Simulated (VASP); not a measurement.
# MgO (Fm-3m) in VASP: notebook

Aim: see how the results for MgO move with the level of theory and the settings. Levels: LDA, PBEsol. Tasks: single point.

Everything below comes from runs of VASP 6.6.1. Logs are shortened: lines on timing, memory, paths and dates and some standing lists are left out, and cuts for length are marked.

**Measured values to compare with.**

From “Electronic structure of alkaline earth and post-transition metal oxides”, 2009, arxiv:0908.1581, for a bulk crystal of MgO: band gap 7.83 eV.

The results are compared with them further down.

### 1 The cell of the first run

The structure is cubic, space group Fm-3m (No. 225). The conventional cell has a = 4.161 Å, b = 4.161 Å, c = 4.161 Å, α = 90.00°, β = 90.00°, γ = 90.00°. Mg (site symmetry m-3m) has 6 O at 2.08 Å within 2.8 Å. O (site symmetry m-3m) has 6 Mg at 2.08 Å within 2.8 Å.

### 2 Single point, LDA

Input file INCAR:

```
SYSTEM = MgO
PREC = Accurate
ENCUT = 520
EDIFF = 1E-6
ISMEAR = 0
SIGMA = 0.02
LREAL = .FALSE.
LASPH = .TRUE.
NELM = 80
ALGO = Normal
ISIF = 2
LWAVE = .FALSE.
LCHARG = .FALSE.
GGA = CA
NBANDS = 11
```

Input file KPOINTS:

```
Automatic mesh
0
G
  10 10 10
  0 0 0
```

Input file POSCAR:

```
MgO
1.0
    0.0000000000      2.0803230000      2.0803230000
    2.0803230000      0.0000000000      2.0803230000
    2.0803230000      2.0803230000      0.0000000000
Mg O
1 1
Direct
    0.0000000000      0.0000000000      0.0000000000
    0.5000000000      0.5000000000      0.5000000000
```

Potentials or basis: VASP PAW LDA potentials, release 64 (Mg, O).

Started as:

```
$ cat potpaw_LDA.64/Mg/POTCAR potpaw_LDA.64/O/POTCAR > POTCAR
$ mpirun -np 1 vasp_std > vasp.out
```

OUTCAR:

```text
SYSTEM = MgO
   PREC = Accurate
   ENCUT = 520
   EDIFF = 1E-6
   ISMEAR = 0
   LREAL = .FALSE.
   LASPH = .TRUE.
   NELM = 80
   ISIF = 2
   GGA = CA

 ion  position               nearest neighbor table
   1  0.000  0.000  0.000-   2 2.08   2 2.08   2 2.08   2 2.08   2 2.08   2 2.08
   2  0.500  0.500  0.500-   1 2.08   1 2.08   1 2.08   1 2.08   1 2.08   1 2.08

  LATTYP: Found a face centered cubic cell.
 ALAT       =     4.1606460000

  Lattice vectors:

 A1 = (   0.0000000000,   2.0803230000,   2.0803230000)
 A2 = (   2.0803230000,   0.0000000000,   2.0803230000)
 A3 = (   2.0803230000,   2.0803230000,   0.0000000000)

Analysis of symmetry for initial positions (statically):
=====================================================================
 Subroutine PRICEL returns:
 Original cell was already a primitive cell.

 Routine SETGRP: Setting up the symmetry group for a
 face centered cubic supercell.

 Subroutine GETGRP returns: Found 48 space group operations
 (whereof 48 operations were pure point group operations)
 out of a pool of 48 trial point group operations.

The static configuration has the point symmetry O_h .

Analysis of symmetry for dynamics (positions and initial velocities):
=====================================================================
 Subroutine PRICEL returns:
 Original cell was already a primitive cell.

 Routine SETGRP: Setting up the symmetry group for a
 face centered cubic supercell.

 Subroutine GETGRP returns: Found 48 space group operations
 (whereof 48 operations were pure point group operations)
 out of a pool of 48 trial point group operations.

The dynamic configuration has the point symmetry O_h .

 Subroutine INISYM returns: Found 48 space group operations
 (whereof 48 operations are pure point group operations),
 and found     1 'primitive' translations

----------------------------------------------------------------------------------------

                                     Primitive cell

  volume of cell :      18.0062

  direct lattice vectors                    reciprocal lattice vectors
     0.000000000  2.080323000  2.080323000    -0.240347292  0.240347292  0.240347292
     2.080323000  0.000000000  2.080323000     0.240347292 -0.240347292  0.240347292
     2.080323000  2.080323000  0.000000000     0.240347292  0.240347292 -0.240347292

  length of vectors
     2.942021001  2.942021001  2.942021001     0.416293722  0.416293722  0.416293722

  position of ions in fractional coordinates (direct lattice)
     0.000000000  0.000000000  0.000000000
     0.500000000  0.500000000  0.500000000

  ion indices of the primitive-cell ions
   primitive index   ion index
                 1           1
                 2           2

----------------------------------------------------------------------------------------

 KPOINTS: Automatic mesh

Automatic generation of k-mesh.
 Grid dimensions read from file:
 generate k-points for:   10   10   10

 Generating k-lattice:

  Cartesian coordinates                     Fractional coordinates (reciprocal lattice)
    -0.024034729  0.024034729  0.024034729     0.100000000  0.000000000  0.000000000
     0.024034729 -0.024034729  0.024034729     0.000000000  0.100000000  0.000000000
     0.024034729  0.024034729 -0.024034729     0.000000000  0.000000000  0.100000000

  Length of vectors
     0.041629372  0.041629372  0.041629372

  Shift w.r.t. Gamma in fractional coordinates (k-lattice)
     0.000000000  0.000000000  0.000000000

 Subroutine IBZKPT returns following result:
 ===========================================

 Found     47 irreducible k-points:

 Following reciprocal coordinates:
            Coordinates               Weight
  0.000000  0.000000  0.000000      1.000000
  0.100000  0.000000  0.000000      8.000000
  0.200000  0.000000  0.000000      8.000000
  0.300000  0.000000  0.000000      8.000000
  0.400000  0.000000  0.000000      8.000000
  0.500000  0.000000  0.000000      4.000000
[... 16 lines left out ...]
  0.300000  0.300000  0.000000      6.000000
  0.400000  0.300000  0.000000     24.000000
 [... further k-points ...]
   k-points           NKPTS =     47   k-points in BZ     NKDIM =     47   number of bands    NBANDS=     11
   number of dos      NEDOS =    301   number of ions     NIONS =      2
   total plane-waves  NPLWV =  13824
   dimension x,y,z NGX =    24 NGY =   24 NGZ =   24
   dimension x,y,z NGXF=    48 NGYF=   48 NGZF=   48
   ions per type =               1   1
   NGX,Y,Z   is equivalent  to a cutoff of  13.56, 13.56, 13.56 a.u.
   NGXF,Y,Z  is equivalent  to a cutoff of  27.12, 27.12, 27.12 a.u.
 SYSTEM =  MgO
   PREC   = accura    normal or accurate (medium, high low for compatibility)
   ISTART =      0    job   : 0-new  1-cont  2-samecut
   ICHARG =      2    charge: 1-file 2-atom 10-const
   ISPIN  =      1    spin polarized calculation?
   LNONCOLLINEAR =      F non collinear calculations
   LSORBIT =      F    spin-orbit coupling
   LASPH  =      T    aspherical Exc in radial PAW
   ENCUT  =  520.0 eV  38.22 Ry    6.18 a.u.   5.47  5.47  5.47*2*pi/ulx,y,z
   NELM   =     80;   NELMIN=  2; NELMDL= -5     # of ELM steps
   EDIFF  = 0.1E-05   stopping-criterion for ELM
   LREAL  =      F    real-space projection
   EDIFFG = 0.1E-04   stopping-criterion for IOM
   NSW    =      0    number of steps for IOM
   IBRION =     -1    ionic relax: 0-MD 1-quasi-New 2-CG
   NFREE  =      0    steps in history (QN), initial steepest desc. (CG)
   ISIF   =      2    stress and relaxation
   ISYM   =      2    0-nonsym 1-usesym 2-fastsym
   POTIM  = 0.5000    time-step for ionic-motion
   TEBEG  =    0.0;   TEEND  =   0.0 temperature during run
   PSTRESS=    0.0 pullay stress
   NELECT =       8.0000    total number of electrons
   NUPDOWN=      -1.0000    fix difference up-down
   EMIN   =  10.00;   EMAX   =-10.00  energy-range for DOS
   EFERMI =   0.00;   METHOD = LEGACY
   ISMEAR =     0;   SIGMA  =   0.02  broadening in eV -4-tet -1-fermi 0-gaus
   EFERMI_NEDOS =   21; number of points for ismear=-14 and -15
   IALGO  =     38    algorithm
   IMIX   =      4    mixing-type and parameters
     AMIX     =   0.40;   BMIX     =  1.00
     AMIX_MAG =   1.60;   BMIX_MAG =  1.00
  volume/ion in A,a.u.               =       9.00        60.76
  Fermi-wavevector in a.u.,A,eV,Ry     =   1.249196  2.360639 21.231778  1.560492
  Thomas-Fermi vector in A             =   2.383248
   LORBIT       =      0    0 simple, 1 ext, 2 COOP (PROOUT), +10 PAW based schemes
   GGA     = CA    functional components
   LHFCALC =     F    Hartree Fock is set to
   AEXX    =    0.0000 exact exchange contribution
   IVDW    =     0    specifies the selected vdW correction
   LEPSILON=     F    determine dielectric tensor
   LRPA    =     F    only Hartree local field effects (RPA)
 non-spin polarized calculation
 Gauss-broadening in eV      SIGMA  =   0.02
  energy-cutoff  :      520.00
  volume of cell :       18.01
 maximum number of plane-waves:       531
 NGX is ok and might be reduce to    24

 number of electron       8.0000001 magnetization

 Free energy of the ion-electron system (eV)
  ---------------------------------------------------
  ext. energy  EPLUGINS =         0.00000000
  ---------------------------------------------------
  free energy    TOTEN  =       -13.44459094 eV

  energy without entropy =      -13.44459094  energy(sigma->0) =      -13.44459094

 E-fermi :   3.3849     XC(G=0): -11.7708

 val. band max:        3.1660470454   @ k =   0.0000   0.0000   0.0000
 cond. band min:       8.1902235635   @ k =   0.0000   0.0000   0.0000
 fundamental gap:      5.0241765181
 Fermi energy:         3.3849016493

 k-point     1 :       0.0000    0.0000    0.0000
  band No.  band energies     occupation
      1     -14.0340      2.00000
      2       3.1660      2.00000
      3       3.1660      2.00000
      4       3.1660      2.00000
      5       8.1902      0.00000
      6      18.8912      0.00000
      7      18.8912      0.00000
      8      18.8912      0.00000
      9      23.0131      0.00000
     10      24.7026      0.00000
     11      24.7026      0.00000

 k-point     2 :       0.1000    0.0000    0.0000
  band No.  band energies     occupation
      1     -13.9164      2.00000
      2       2.4994      2.00000
      3       3.0924      2.00000
      4       3.0924      2.00000
      5       8.8093      0.00000
      6      17.6553      0.00000
      7      19.1447      0.00000
      8      19.1447      0.00000
      9      24.0028      0.00000
     10      24.0028      0.00000
     11      24.7043      0.00000

 k-point     3 :       0.2000    0.0000    0.0000
  band No.  band energies     occupation
      1     -13.5924      2.00000
      2       1.1242      2.00000
      3       2.9061      2.00000
      4       2.9061      2.00000
      5       9.9789      0.00000
      6      16.1744      0.00000
      7      19.6703      0.00000
      8      19.6703      0.00000
      9      23.3159      0.00000
     10      23.3159      0.00000
     11      25.6871      0.00000
[... 267 lines left out ...]
 k-point    23 :       0.3000    0.3000    0.0000
  band No.  band energies     occupation
      1     -12.9260      2.00000
      2      -0.1262      2.00000
      3       2.1716      2.00000
      4       2.1716      2.00000
      5      12.2683      0.00000
      6      13.4326      0.00000
      7      17.6996      0.00000
      8      21.2419      0.00000
      9      21.2419      0.00000
     10      27.4195      0.00000
     11      30.9868      0.00000

 k-point    24 :       0.4000    0.3000    0.0000
  band No.  band energies     occupation
      1     -12.6449      2.00000
      2      -0.5857      2.00000
      3       1.7814      2.00000
      4       2.0157      2.00000
      5      12.8640      0.00000
      6      13.2945      0.00000
      7      16.8815      0.00000
      8      21.5096      0.00000
      9      21.7269      0.00000
     10      28.1887      0.00000
     11      30.6039      0.00000

 [... further k-points ...]

------------------------ aborting loop because EDIFF is reached ----------------------------------------

  FORCE on cell =-STRESS in cart. coord.  units (eV):
  Direction    XX          YY          ZZ          XY          YZ          ZX
  --------------------------------------------------------------------------------------
  -------------------------------------------------------------------------------------
  Total       -0.2098072     -0.2098072     -0.2098072     -0.0000000      0.0000000     -0.0000000
  in kB      -18.6684638    -18.6684638    -18.6684638     -0.0000000      0.0000000     -0.0000000
  external PRESSURE =     -18.6684638 kB  Pullay stress =       0.0000000 kB

 VOLUME and BASIS-vectors are now :
 -----------------------------------------------------------------------------
  energy-cutoff  :      520.00
  volume of cell :       18.01
      direct lattice vectors                 reciprocal lattice vectors
     0.000000000  2.080323000  2.080323000    -0.240347292  0.240347292  0.240347292
     2.080323000  0.000000000  2.080323000     0.240347292 -0.240347292  0.240347292
     2.080323000  2.080323000  0.000000000     0.240347292  0.240347292 -0.240347292

 POSITION                                       TOTAL-FORCE (eV/Angst)
 -----------------------------------------------------------------------------------
      0.00000      0.00000      0.00000        -0.000000     -0.000000      0.000000
      2.08032      2.08032      2.08032         0.000000      0.000000     -0.000000
 -----------------------------------------------------------------------------------
    total drift:                               -0.000000     -0.000000      0.000000

  FREE ENERGIE OF THE ION-ELECTRON SYSTEM (eV)
  ---------------------------------------------------
  free  energy   TOTEN  =       -13.4445909408 eV

  energy  without entropy=      -13.4445909408  energy(sigma->0) =      -13.44459094
```

Run time: 7 s. Hardware: 1 thread of Intel Xeon Platinum 8375C at 2.90GHz (Ice Lake), shared host; peak memory 0.13 GiB.

Results:

```
Free energy            : -13.4446 eV
Pressure               : -1.9 GPa
Band gap on the k mesh : 5.02 eV
```

### 3 Single point, LDA

Input file INCAR:

```
SYSTEM = MgO
PREC     = Accurate       ! precision mode
ENCUT    = 520            ! plane-wave cutoff, eV
EDIFF    = 1E-7           ! SCF threshold, eV
ISMEAR   = 0              ! smearing method
SIGMA    = 0.02           ! smearing width, eV
LREAL    = .False.        ! projectors in reciprocal space
LASPH    = .True.         ! aspherical terms in the spheres
NELM     = 60             ! most SCF steps
ALGO     = Normal         ! electronic algorithm
ISIF     = 2              ! what is computed and relaxed
LWAVE    = .False.        ! write WAVECAR
LCHARG   = .True.         ! write CHGCAR
LELF     = .True.         ! ELF
LVHAR    = .True.       
NBANDS   = 11             ! bands
```

Input file KPOINTS:

```
Automatic mesh
0
Gamma
  10 10 10
  0 0 0
```

POSCAR, as its differences from that of step 2:

```diff
@@ -8,3 +8,3 @@
 Direct
-    0.0000000000      0.0000000000      0.0000000000
+    1.0000000000      0.0000000000      0.0000000000
     0.5000000000      0.5000000000      0.5000000000
```

Potentials or basis: VASP PAW LDA potentials, release 64 (Mg, O).

Started as:

```
$ cat potpaw_LDA.64/Mg/POTCAR potpaw_LDA.64/O/POTCAR > POTCAR
$ mpirun -np 1 vasp_std > vasp.out
```

Run time: 7.4 s. Hardware: 1 thread of Intel Xeon Platinum 8375C at 2.90GHz (Ice Lake), shared host; peak memory 0.13 GiB.

Results (log left out):

- Free energy: -13.4446 eV
- Pressure: -1.9 GPa
- Band gap on the k mesh: 5.02 eV

Levels at points of the mesh, in eV from the valence-band top:
```csv
k point,band 1,band 2,band 3,band 4,band 5,band 6,band 7,band 8
"(0.00, 0.00, 0.00)",-17.20,0.00,0.00,0.00,5.02,15.73,15.73,15.73
"(0.50, 0.00, 0.00)",-15.75,-4.87,-0.71,-0.71,7.97,12.82,16.38,16.38
"(0.50, 0.50, 0.00)",-15.46,-4.31,-1.43,-1.43,8.92,10.10,13.28,19.20
```

LDA gaps usually lie below the measured ones, often by a third to a half.

### 4 Single point, PBEsol

This run uses another cell than the first one, of 9.36 Å³/atom.

Input file INCAR:

```
SYSTEM = MgO
PREC = Accurate
ENCUT = 520
EDIFF = 1E-6
ISMEAR = 0
SIGMA = 0.1
LREAL = .False.
LASPH = .True.
NELM = 100
ALGO = Normal
ISIF = 2
LWAVE = .False.
LCHARG = .False.
GGA = PS
NBANDS = 11
```

Input file KPOINTS:

```
regular mesh
0
Gamma
  10 10 10
  0 0 0
```

Input file POSCAR:

```
MgO
1.0
    0.0000000000      2.1074818667      2.1074818667
    2.1074818667      0.0000000000      2.1074818667
    2.1074818667      2.1074818667      0.0000000000
Mg O
1 1
Direct
    0.0000000000      0.0000000000      0.0000000000
    0.5000000000      0.5000000000      0.5000000000
```

Potentials or basis: VASP PAW PBE potentials, release 64 (Mg, O).

Started as:

```
$ cat potpaw_PBE.64/Mg/POTCAR potpaw_PBE.64/O/POTCAR > POTCAR
$ mpirun -np 1 vasp_std > vasp.out
```

Wall time 9.9 s (1 thread of Intel Xeon Platinum 8375C at 2.90GHz (Ice Lake), shared host); peak memory 0.14 GiB.

It converged, with:

| Item | Value |
| --- | --- |
| Free energy | -12.5124 eV |
| Pressure | -0.6 GPa |
| Band gap on the k mesh | 4.61 eV |

Levels at points of the mesh, in eV from the valence-band top:
```csv
k point,band 2,band 3,band 4,band 5,band 6,band 7
"(0.00, 0.00, 0.00)",0.00,0.00,0.00,4.61,15.62,15.62
"(0.50, 0.00, 0.00)",-4.67,-0.66,-0.66,7.73,12.48,16.16
"(0.50, 0.50, 0.00)",-4.14,-1.36,-1.36,8.92,9.85,12.95
```

Caveat: the PAW data sets were made with another functional, which shifts forces and pressure a little.

### 5 Comparison with measurements

Step 4. Against the measured gap of MgO, 7.83 eV (quoted in “Electronic structure of alkaline earth and post-transition metal oxides”, 2009, arxiv:0908.1581), the calculated 4.61 eV is off by -3.22 eV. The value is that of PBEsol, without temperature or zero-point motion. Semilocal functionals fall short of measured gaps as a rule.
